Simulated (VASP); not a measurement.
A run of VASP 6.6.1 is set up as follows.

INCAR

```
ALGO     = Normal         # electronic algorithm
EDIFF    = 1E-7           # SCF threshold, eV
EDIFFG   = -0.01          # ionic threshold
ENCUT    = 600            # plane-wave cutoff, eV
GGA      = PE             # functional
IBRION   = 2              # ionic algorithm
ISIF     = 3              # what is computed and relaxed
ISMEAR   = 0              # smearing method
LASPH    = T              # aspherical terms in the spheres
LCHARG   = F              # write CHGCAR
LREAL    = F              # projectors in reciprocal space
LWAVE    = F              # write WAVECAR
NELM     = 100            # most SCF steps
NSW      = 100            # ionic steps
PREC     = Accurate       # precision mode
SIGMA    = 0.1            # smearing width, eV
```

KPOINTS

```
k-points
0
Gamma
  8 8 8
```

POSCAR

```
CoSi8Ni3
1.0
    5.4533193600      0.0000000000      0.0000000000
    0.0000000000      5.4533193600      0.0000000000
    0.0000000000      0.0000000000      5.4533193600
Co Si Ni
1 8 3
Direct
    0.5000000000      0.5000000000      0.5000000000
    0.7500000000      0.2500000000      0.2500000000
    0.2500000000      0.2500000000      0.7500000000
    0.7500000000      0.7500000000      0.7500000000
    0.2500000000      0.7500000000      0.2500000000
    0.2500000000      0.7500000000      0.7500000000
    0.7500000000      0.7500000000      0.2500000000
    0.2500000000      0.2500000000      0.2500000000
    0.7500000000      0.2500000000      0.7500000000
    0.5000000000      0.0000000000      0.0000000000
    0.0000000000      0.0000000000      0.5000000000
    0.0000000000      0.5000000000      0.0000000000
```

Potentials or basis: VASP PAW PBE potentials, release 64 (Co, Si, Ni).

Launch:

```bash
$ cat potpaw_PBE.64/Co/POTCAR potpaw_PBE.64/Si/POTCAR potpaw_PBE.64/Ni/POTCAR > POTCAR
$ mpirun -np 1 vasp_std > vasp.out
```

(1) Estimate the relaxed volume.

(2) What does it give for the band gap on the k mesh?

(3) Estimate the space group after relaxing (to 0.1 Å).

Results:

(1) 13.18 Å³/atom.

(2) zero (an odd number of electrons rules out a gap without spin polarisation).

(3) Pm-3m (No. 221).

Caveat: the run has no spin polarisation.

Timing: the PBE cell relaxation behind this (12 atoms in its input) took 11 min of wall time on one MPI rank of Intel Xeon 6975P-C (Granite Rapids). The host was shared with other jobs.
